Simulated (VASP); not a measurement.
# AlN: single point with PBE+D3(BJ)

The system is AlN, a slab with vacuum.

```
CELL_PARAMETERS angstrom
3.12108 0.00000 0.00000
-1.56054 2.70294 0.00000
0.00000 0.00000 17.50000
ATOMIC_POSITIONS crystal
Al 0.33333 0.66667 0.25714
Al 0.77778 0.22222 0.47257
N 0.66667 0.33333 0.25714
N 0.44444 0.55556 0.47257
```

This cell differs from its parent crystal: layers slid over each other.

```json
{
 "Program": "VASP 6.6.1",
 "Task": "single point",
 "Functional": "PBE",
 "Dispersion": "D3(BJ)",
 "Potentials or basis": "VASP PAW PBE potentials, release 64 (Al, N)",
 "Cutoff": "520 eV",
 "k mesh": "9 × 9 × 1",
 "Occupations": "gaussian, width 0.05 eV",
 "Spin": "no spin polarisation"
}
```

* Largest force: 0.189 eV/Å
* Band gap on the k mesh: 2.50 eV (least direct gap 3.27 eV)
* Dispersion energy per atom: -0.129 eV

Forces in eV/Å, atoms in the order of the input:
```
Al   0.016 -0.009  0.188
Al  -0.016  0.009 -0.188
N    0.051 -0.029 -0.019
N   -0.051  0.029  0.019
```

Levels at points of the mesh, in eV from the valence-band top:
```
           k point  band 5  band 6  band 7  band 8  band 9  band 10  band 11  band 12
(0.00, 0.00, 0.00)   -0.78   -0.78   -0.78   -0.77    2.50     3.83     4.98     5.90
```

Run time: 58 s on 1 thread of Intel Xeon 8481C, with other jobs on the host, peak memory 0.29 GiB.

Caveat: the cell differs from its parent crystal (layers slid over each other).
